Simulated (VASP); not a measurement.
Wanted: the native input for a VASP 6.6.1 run.

| Quantity | Value |
| --- | --- |
| Task | density of states |
| Functional | LDA |
| Potentials or basis | VASP PAW LDA potentials, release 64 (Li_sv, Nb_sv, O) |
| Cutoff | 520 eV |
| k mesh | 6 × 6 × 6 |
| Occupations | gaussian, width 0.02 eV |
| Spin | no spin polarisation |
| Dipole correction | no |
| k mesh for the DOS | 9 × 9 × 9 |
| Occupations for the DOS | tetrahedron |
| Further INCAR settings | ALGO = Normal; EDIFF = 1e-07; NBANDS = 45 |

The system is LiNbO3.

```
CELL_PARAMETERS angstrom
2.57284 1.48543 4.61979
-2.57284 1.48543 4.61979
0.00000 -2.97086 4.61979
ATOMIC_POSITIONS crystal
Li 0.35671 0.35671 0.35671
Li 0.64329 0.64329 0.64329
Nb 0.14412 0.14412 0.14412
Nb 0.85588 0.85588 0.85588
O 0.56022 0.95640 0.22001
O 0.22001 0.56022 0.95640
O 0.95640 0.22001 0.56022
O 0.43978 0.04360 0.77999
O 0.77999 0.43978 0.04360
O 0.04360 0.77999 0.43978
```

The input as run:

POSCAR

```
LiNbO3
1.0
    2.5728411281      1.4854305179      4.6197910884
   -2.5728411281      1.4854305179      4.6197910884
    0.0000000000     -2.9708610357      4.6197910884
Li Nb O
2 2 6
Direct
    0.3567149619      0.3567149619      0.3567149619
    0.6432850381      0.6432850381      0.6432850381
    0.1441165762      0.1441165762      0.1441165762
    0.8558834238      0.8558834238      0.8558834238
    0.5602157488      0.9564036787      0.2200141858
    0.2200141858      0.5602157488      0.9564036787
    0.9564036787      0.2200141858      0.5602157488
    0.4397842512      0.0435963213      0.7799858142
    0.7799858142      0.4397842512      0.0435963213
    0.0435963213      0.7799858142      0.4397842512
```

INCAR.step1

```
SYSTEM = LiNbO3
ALGO     = Normal         ! electronic algorithm
EDIFF    = 1E-7           ! SCF threshold, eV
ENCUT    = 520            ! plane-wave cutoff, eV
ISIF     = 2              ! what is computed and relaxed
ISMEAR   = 0              ! smearing method
LASPH    = .TRUE.         ! aspherical terms in the spheres
LCHARG   = .TRUE.         ! write CHGCAR
LMAXMIX  = 4              ! l up to which the mixer works
LREAL    = .FALSE.        ! projectors in reciprocal space
LWAVE    = .FALSE.        ! write WAVECAR
NBANDS   = 45             ! bands
NELM     = 80             ! most SCF steps
PREC     = Accurate       ! precision mode
SIGMA    = 0.02           ! smearing width, eV
```

KPOINTS.step1

```
k-points
0
G
  6 6 6
  0 0 0
```

INCAR.step2

```
SYSTEM = LiNbO3
ALGO     = Normal         ! electronic algorithm
EDIFF    = 1E-7           ! SCF threshold, eV
ENCUT    = 520            ! plane-wave cutoff, eV
ICHARG   = 11             ! starting density
ISIF     = 2              ! what is computed and relaxed
ISMEAR   = -5             ! smearing method
LASPH    = .TRUE.         ! aspherical terms in the spheres
LCHARG   = .FALSE.        ! write CHGCAR
LMAXMIX  = 4              ! l up to which the mixer works
LORBIT   = 10             ! projections on sites
LREAL    = .FALSE.        ! projectors in reciprocal space
LWAVE    = .FALSE.        ! write WAVECAR
NBANDS   = 45             ! bands
NEDOS    = 2001           ! points of the DOS
NELM     = 80             ! most SCF steps
PREC     = Accurate       ! precision mode
SIGMA    = 0.02           ! smearing width, eV
```

KPOINTS.step2

```
k-points
0
G
  9 9 9
  0 0 0
```

Potentials or basis: VASP PAW LDA potentials, release 64 (Li_sv, Nb_sv, O).

Run with:

```bash
$ cat potpaw_LDA.64/Li_sv/POTCAR potpaw_LDA.64/Nb_sv/POTCAR potpaw_LDA.64/O/POTCAR > POTCAR
$ cp INCAR.step1 INCAR
$ cp KPOINTS.step1 KPOINTS
$ mpirun -np 1 vasp_std > vasp.out
$ cp INCAR.step2 INCAR
$ cp KPOINTS.step2 KPOINTS
$ mpirun -np 1 vasp_std > vasp.out
```

Results of the run:

- Valence electrons inside the program's atomic spheres: Li 2.07; Nb 10.60; O 5.04

It took 10 min on 1 thread of Intel(R) Xeon(R) Platinum 8559C (Emerald Rapids), with other jobs on the host, peak memory 0.52 GiB.
